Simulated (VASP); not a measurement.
# Si11N16 (a cell with a defect) in VASP: a series of runs

Aim: see how the results for Si11N16 (a cell with a defect) move with the level of theory and the settings. Levels: LDA, PBE. Tasks: single point.

All numbers are computed with VASP 6.6.1; they aren't measurements. Logs are shortened: lines on timing, memory, paths and dates and some standing lists are left out, and cuts for length are marked.

## Step 1: The cell of the first run

The cell holds a defect, 27 atoms: a = 7.663 Å, b = 7.663 Å, c = 5.852 Å, α = 90.00°, β = 90.00°, γ = 120.00°.

## Step 2: Single point, LDA

INCAR reads:

```
SYSTEM = Si11N16
PREC = Accurate ; ENCUT = 520
EDIFF = 1E-6 ; ISMEAR = -1
SIGMA = 0.01 ; LREAL = .False.
LASPH = .True. ; NELM = 120
ALGO = Normal ; ISIF = 2
LWAVE = .False. ; LCHARG = .False.
NELECT = 128.0 ; NBANDS = 81
GGA_COMPAT = .False.
```

KPOINTS reads:

```
Automatic mesh
0
Gamma
  1 1 1
  0.25 0.25 0.25
```

POSCAR reads:

```
Si11N16
1.0
    7.6633883300      0.0000000000      0.0000000000
   -3.8316941700      6.6366889800      0.0000000000
    0.0000000000      0.0000000000      5.8522780000
Si N
11 16
Direct
    0.2330641600      0.8307671000      0.3803414900
    0.3970399200      0.2350226700      0.1264375800
    0.8223628200      0.5897674200      0.1251366000
    0.1825656800      0.3975076400      0.3709077100
    0.5883809400      0.7647821500      0.3739884500
    0.7650219800      0.1771289400      0.1243785500
    0.2336765700      0.8315366000      0.8667940500
    0.8237354500      0.5874282500      0.6259584300
    0.1826003500      0.3985401700      0.8752502500
    0.5878334600      0.7635515500      0.8727791400
    0.7715095200      0.1834123500      0.6257821500
    0.3310789500      0.6646394700      0.3663284400
    0.6634047800      0.3322352200      0.1286378600
    0.9670934200      0.6757464300      0.3698430000
    0.3040317500      0.9685829200      0.1240501700
    0.6737134900      0.7052722900      0.1237994000
    0.3318442800      0.3037604300      0.3647772300
    0.0232436400      0.3372014500      0.1224284700
    0.7032739800      0.0287589500      0.3735274100
    0.3311024700      0.6651264300      0.8757119300
    0.6906468900      0.3428157300      0.6320612400
    0.9680379100      0.6782647700      0.8810543600
    0.2932561400      0.9526416500      0.6234645200
    0.6758555700      0.7079147100      0.6232118800
    0.3350839900      0.3093066600      0.8899120600
    0.0374435800      0.3239383300      0.6230862100
    0.7025110900      0.0275443400      0.8756208900
```

Potentials or basis: VASP PAW LDA potentials, release 64 (Si, N).

Launch:

```sh
> cat potpaw_LDA.64/Si/POTCAR potpaw_LDA.64/N/POTCAR > POTCAR
> mpirun -np 1 vasp_std > vasp.out
```

OUTCAR:

```text
SYSTEM = Si11N16
   PREC = Accurate
   ENCUT = 520
   EDIFF = 1E-6
   ISMEAR = -1
   LREAL = .False.
   LASPH = .True.
   NELM = 120
   ISIF = 2
   NELECT = 128.0

 ion  position               nearest neighbor table
   1  0.233  0.831  0.380-  23 1.64  15 1.76  12 1.77  14 1.77   7 2.85   7 3.01   5 3.01   2 3.08
                             8 3.09   3 3.12   4 3.15
   2  0.397  0.235  0.126-  25 1.65  17 1.65  13 1.79  15 1.79   4 2.89   9 2.91   3 3.03   6 3.07
                             1 3.08   7 3.09
   3  0.822  0.590  0.125-  13 1.72  14 1.73  22 1.73  16 1.76   8 2.92   8 2.93   6 2.97   2 3.03
                             5 3.09  10 3.09   1 3.12   7 3.13
   4  0.183  0.398  0.371-  17 1.63  26 1.76  12 1.78  18 1.80   2 2.89   9 2.90   9 2.95   5 2.97
                            11 3.11   6 3.13   1 3.15
   5  0.588  0.765  0.374-  12 1.72  24 1.75  16 1.75  19 1.76  10 2.92  10 2.93   4 2.97   1 3.01
                             3 3.09   6 3.11   8 3.12
   6  0.765  0.177  0.124-  13 1.72  18 1.73  19 1.76  27 1.76  11 2.92  11 2.93   3 2.97   2 3.07
                             5 3.11  10 3.12   4 3.13   9 3.13
   7  0.234  0.832  0.867-  23 1.64  15 1.76  20 1.77  22 1.77   1 2.85   1 3.01  10 3.01   8 3.08
                             2 3.09   3 3.13   9 3.14
   8  0.824  0.587  0.626-  21 1.63  22 1.78  14 1.78  24 1.78  11 2.92   3 2.92   3 2.93   7 3.08
                             1 3.09  10 3.10   5 3.12
   9  0.183  0.399  0.875-  25 1.62  26 1.76  20 1.77  18 1.80   4 2.90   2 2.91   4 2.95  10 2.96
                            11 3.10   6 3.13   7 3.14
  10  0.588  0.764  0.873-  20 1.72  24 1.75  16 1.76  27 1.76   5 2.92   5 2.93   9 2.96   7 3.01
                             3 3.09   8 3.10   6 3.12  11 3.15
  11  0.772  0.183  0.626-  21 1.62  26 1.77  27 1.79  19 1.80   8 2.92   6 2.92   6 2.93   9 3.10
                             4 3.11  10 3.15
  12  0.331  0.665  0.366-   5 1.72   1 1.77   4 1.78
  13  0.663  0.332  0.129-   6 1.72   3 1.72   2 1.79
  14  0.967  0.676  0.370-   3 1.73   1 1.77   8 1.78
  15  0.304  0.969  0.124-   1 1.76   7 1.76   2 1.79
  16  0.674  0.705  0.124-   5 1.75  10 1.76   3 1.76
  17  0.332  0.304  0.365-   4 1.63   2 1.65
  18  0.023  0.337  0.122-   6 1.73   9 1.80   4 1.80
  19  0.703  0.029  0.374-   5 1.76   6 1.76  11 1.80
  20  0.331  0.665  0.876-  10 1.72   7 1.77   9 1.77
  21  0.691  0.343  0.632-  11 1.62   8 1.63
  22  0.968  0.678  0.881-   3 1.73   7 1.77   8 1.78
  23  0.293  0.953  0.623-   7 1.64   1 1.64
  24  0.676  0.708  0.623-  10 1.75   5 1.75   8 1.78
  25  0.335  0.309  0.890-   9 1.62   2 1.65
  26  0.037  0.324  0.623-   4 1.76   9 1.76  11 1.77
  27  0.703  0.028  0.876-  10 1.76   6 1.76  11 1.79

  LATTYP: Found a hexagonal cell.
 ALAT       =     7.6633883300
 C/A-ratio  =     0.7636671597

  Lattice vectors:

 A1 = (   7.6633883300,   0.0000000000,   0.0000000000)
 A2 = (  -3.8316941700,   6.6366889800,   0.0000000000)
 A3 = (   0.0000000000,   0.0000000000,   5.8522780000)

Analysis of symmetry for initial positions (statically):
=====================================================================
 Subroutine PRICEL returns:
 Original cell was already a primitive cell.

 Routine SETGRP: Setting up the symmetry group for a
 hexagonal supercell.

 Subroutine GETGRP returns: Found  1 space group operations
 (whereof  1 operations were pure point group operations)
 out of a pool of 24 trial point group operations.

The static configuration has the point symmetry C_1 .

Analysis of symmetry for dynamics (positions and initial velocities):
=====================================================================
 Subroutine PRICEL returns:
 Original cell was already a primitive cell.

 Routine SETGRP: Setting up the symmetry group for a
 hexagonal supercell.

 Subroutine GETGRP returns: Found  1 space group operations
 (whereof  1 operations were pure point group operations)
 out of a pool of 24 trial point group operations.

The dynamic configuration has the point symmetry C_1 .

 Subroutine INISYM returns: Found  1 space group operations
 (whereof  1 operations are pure point group operations),
 and found     1 'primitive' translations

----------------------------------------------------------------------------------------

                                     Primitive cell

  volume of cell :     297.6441

  direct lattice vectors                    reciprocal lattice vectors
     7.663388330  0.000000000  0.000000000     0.130490582  0.075338772  0.000000000
    -3.831694170  6.636688980  0.000000000     0.000000000  0.150677545  0.000000000
     0.000000000  0.000000000  5.852278000     0.000000000  0.000000000  0.170873632

  length of vectors
     7.663388330  7.663388339  5.852278000     0.150677545  0.150677545  0.170873632

  position of ions in fractional coordinates (direct lattice)
     0.233064160  0.830767100  0.380341490
     0.397039920  0.235022670  0.126437580
     0.822362820  0.589767420  0.125136600
     0.182565680  0.397507640  0.370907710
     0.588380940  0.764782150  0.373988450
     0.765021980  0.177128940  0.124378550
[... 19 lines left out ...]
     0.037443580  0.323938330  0.623086210
     0.702511090  0.027544340  0.875620890

  ion indices of the primitive-cell ions
   primitive index   ion index
                 1           1
                 2           2
                 3           3
                 4           4
                 5           5
                 6           6
[... 19 lines left out ...]
                26          26
                27          27

----------------------------------------------------------------------------------------

 KPOINTS: Automatic mesh

Automatic generation of k-mesh.
 Grid dimensions read from file:
 generate k-points for:    1    1    1

 Generating k-lattice:

  Cartesian coordinates                     Fractional coordinates (reciprocal lattice)
     0.130490582  0.075338772  0.000000000     1.000000000  0.000000000  0.000000000
     0.000000000  0.150677545  0.000000000     0.000000000  1.000000000  0.000000000
     0.000000000  0.000000000  0.170873632     0.000000000  0.000000000  1.000000000

  Length of vectors
     0.150677545  0.150677545  0.170873632

  Shift w.r.t. Gamma in fractional coordinates (k-lattice)
     0.250000000  0.250000000  0.250000000

 Subroutine IBZKPT returns following result:
 ===========================================

 Found      6 irreducible k-points:

 Following reciprocal coordinates:
            Coordinates               Weight
  0.250000  0.250000  0.250000      2.000000
 -0.250000  0.500000  0.250000      2.000000
  0.500000  0.250000  0.250000      2.000000
 -0.250000 -0.250000  0.250000      2.000000
  0.250000  0.500000  0.250000      2.000000
  0.500000 -0.250000  0.250000      2.000000
   k-points           NKPTS =      6   k-points in BZ     NKDIM =      6   number of bands    NBANDS=     81
   number of dos      NEDOS =    301   number of ions     NIONS =     27
   total plane-waves  NPLWV = 172800
   dimension x,y,z NGX =    60 NGY =   60 NGZ =   48
   dimension x,y,z NGXF=   120 NGYF=  120 NGZF=   96
   ions per type =              11  16
   NGX,Y,Z   is equivalent  to a cutoff of  13.02, 13.02, 13.64 a.u.
   NGXF,Y,Z  is equivalent  to a cutoff of  26.03, 26.03, 27.27 a.u.
 SYSTEM =  Si11N16
   PREC   = accura    normal or accurate (medium, high low for compatibility)
   ISTART =      0    job   : 0-new  1-cont  2-samecut
   ICHARG =      2    charge: 1-file 2-atom 10-const
   ISPIN  =      1    spin polarized calculation?
   LNONCOLLINEAR =      F non collinear calculations
   LSORBIT =      F    spin-orbit coupling
   LASPH  =      T    aspherical Exc in radial PAW
   ENCUT  =  520.0 eV  38.22 Ry    6.18 a.u.  14.25 14.25 10.88*2*pi/ulx,y,z
   NELM   =    120;   NELMIN=  2; NELMDL= -5     # of ELM steps
   EDIFF  = 0.1E-05   stopping-criterion for ELM
   LREAL  =      F    real-space projection
   EDIFFG = 0.1E-04   stopping-criterion for IOM
   NSW    =      0    number of steps for IOM
   IBRION =     -1    ionic relax: 0-MD 1-quasi-New 2-CG
   NFREE  =      0    steps in history (QN), initial steepest desc. (CG)
   ISIF   =      2    stress and relaxation
   ISYM   =      2    0-nonsym 1-usesym 2-fastsym
   POTIM  = 0.5000    time-step for ionic-motion
   TEBEG  =    0.0;   TEEND  =   0.0 temperature during run
   PSTRESS=    0.0 pullay stress
   NELECT =     128.0000    total number of electrons
   NUPDOWN=      -1.0000    fix difference up-down
   EMIN   =  10.00;   EMAX   =-10.00  energy-range for DOS
   EFERMI =   0.00;   METHOD = LEGACY
   ISMEAR =    -1;   SIGMA  =   0.01  broadening in eV -4-tet -1-fermi 0-gaus
   EFERMI_NEDOS =   21; number of points for ismear=-14 and -15
   IALGO  =     38    algorithm
   IMIX   =      4    mixing-type and parameters
     AMIX     =   0.40;   BMIX     =  1.00
     AMIX_MAG =   1.60;   BMIX_MAG =  1.00
  volume/ion in A,a.u.               =      11.02        74.39
  Fermi-wavevector in a.u.,A,eV,Ry     =   1.235698  2.335131 20.775416  1.526950
  Thomas-Fermi vector in A             =   2.370337
   LORBIT       =      0    0 simple, 1 ext, 2 COOP (PROOUT), +10 PAW based schemes
   GGA     = CA    functional components
   LHFCALC =     F    Hartree Fock is set to
   AEXX    =    0.0000 exact exchange contribution
   IVDW    =     0    specifies the selected vdW correction
   LEPSILON=     F    determine dielectric tensor
   LRPA    =     F    only Hartree local field effects (RPA)
 non-spin polarized calculation
  energy-cutoff  :      520.00
  volume of cell :      297.64
 maximum number of plane-waves:      8005
 NGX is ok and might be reduce to    60
   NGX = 29   NGY = 29   NGZ = 21

 number of electron     127.9999999 magnetization

 Free energy of the ion-electron system (eV)
  ---------------------------------------------------
  ext. energy  EPLUGINS =         0.00000000
  ---------------------------------------------------
  free energy    TOTEN  =      -211.43460381 eV

  energy without entropy =     -211.43460381  energy(sigma->0) =     -211.43460381

 E-fermi :   6.8637     XC(G=0): -11.0332

 val. band max:        6.5597325356   @ k =   0.5000  -0.2500   0.2500
 cond. band min:      10.1072207836   @ k =  -0.2500   0.5000   0.2500
 fundamental gap:      3.5474882480
 Fermi energy:         6.8636696999

 k-point     1 :       0.2500    0.2500    0.2500
  band No.  band energies     occupation
      1     -11.9949      2.00000
      2     -11.4483      2.00000
      3     -10.9398      2.00000
      4     -10.6823      2.00000
      5     -10.2587      2.00000
      6     -10.0820      2.00000
[... 68 lines left out ...]
     75      11.9283      0.00000
     76      12.0836      0.00000

 k-point     2 :      -0.2500    0.5000    0.2500
  band No.  band energies     occupation
      1     -11.9725      2.00000
      2     -11.5529      2.00000
      3     -10.8067      2.00000
      4     -10.6603      2.00000
      5     -10.2658      2.00000
      6     -10.0979      2.00000
[... 308 lines left out ...]
 k-point     6 :       0.5000   -0.2500    0.2500
  band No.  band energies     occupation
      1     -11.9720      2.00000
      2     -11.5184      2.00000
      3     -10.9020      2.00000
      4     -10.6502      2.00000
      5     -10.3159      2.00000
      6      -9.9578      2.00000
[... 68 lines left out ...]
     75      11.9125      0.00000
     76      12.0657      0.00000
 [bands above 76 left out]

------------------------ aborting loop because EDIFF is reached ----------------------------------------

  FORCE on cell =-STRESS in cart. coord.  units (eV):
  Direction    XX          YY          ZZ          XY          YZ          ZX
  --------------------------------------------------------------------------------------
  -------------------------------------------------------------------------------------
  Total       36.9465004     30.1714503     28.5675146     -2.0188994     -0.0203380     -0.0720279
  in kB      198.8779538    162.4087869    153.7750203    -10.8674590     -0.1094769     -0.3877163
  external PRESSURE =     171.6872537 kB  Pullay stress =       0.0000000 kB

 VOLUME and BASIS-vectors are now :
 -----------------------------------------------------------------------------
  energy-cutoff  :      520.00
  volume of cell :      297.64
      direct lattice vectors                 reciprocal lattice vectors
     7.663388330  0.000000000  0.000000000     0.130490582  0.075338772  0.000000000
    -3.831694170  6.636688980  0.000000000     0.000000000  0.150677545  0.000000000
     0.000000000  0.000000000  5.852278000     0.000000000  0.000000000  0.170873632

 POSITION                                       TOTAL-FORCE (eV/Angst)
 -----------------------------------------------------------------------------------
     -1.39718      5.51354      2.22586        -0.054152     -0.067076      0.010712
      2.14214      1.55977      0.73995         0.018537      0.118765     -0.030636
      4.04228      3.91410      0.73233        -0.014738     -0.042329      0.009161
     -0.12406      2.63813      2.17066         0.032909      0.044233      0.054776
      1.57858      5.07562      2.18868         0.029068     -0.068377      0.015528
      5.18396      1.17555      0.72790         0.063316      0.147178     -0.001607
[... 19 lines left out ...]
     -0.95429      2.14988      3.64647        -0.117019     -0.038107      0.048785
      5.27807      0.18280      5.12438        -0.042721      0.118268      0.038781
 -----------------------------------------------------------------------------------
    total drift:                               -0.000001      0.000324      0.000374

  FREE ENERGIE OF THE ION-ELECTRON SYSTEM (eV)
  ---------------------------------------------------
  free  energy   TOTEN  =      -211.4346038082 eV

  energy  without entropy=     -211.4346038082  energy(sigma->0) =     -211.43460381
```

Wall time 6.4 min (1 thread of Intel Xeon 8481C, shared host); peak memory 0.36 GiB.

Results:

```
Free energy   : -211.4346 eV
Largest force : 0.475 eV/Å
```

Forces in eV/Å, atoms in the order of the input:
```
Si  -0.054 -0.067  0.011
Si   0.019  0.119 -0.031
Si  -0.015 -0.042  0.009
Si   0.033  0.044  0.055
Si   0.029 -0.068  0.016
Si   0.063  0.147 -0.002
Si  -0.063 -0.044  0.063
Si  -0.062 -0.090 -0.034
Si   0.042  0.055 -0.063
Si   0.035 -0.060  0.011
Si   0.031  0.092 -0.062
N    0.025 -0.002  0.083
N    0.105  0.030 -0.070
N    0.094  0.064  0.074
N    0.008 -0.150 -0.018
N   -0.065 -0.038  0.031
N   -0.174  0.132 -0.422
N   -0.075 -0.121  0.091
N   -0.069  0.076 -0.006
N   -0.015  0.009  0.086
N    0.298  0.174 -0.115
N    0.061 -0.021 -0.135
N    0.083 -0.339 -0.028
N   -0.085  0.001  0.048
N   -0.088  0.020  0.321
N   -0.117 -0.038  0.049
N   -0.043  0.118  0.039
```

Caveat: the cell carries a net charge on a neutralising background, which shifts energy and pressure; the cell is charged against a uniform background, so pressure and absolute levels hang on convention.

(Part 1 of 2 ends here.)
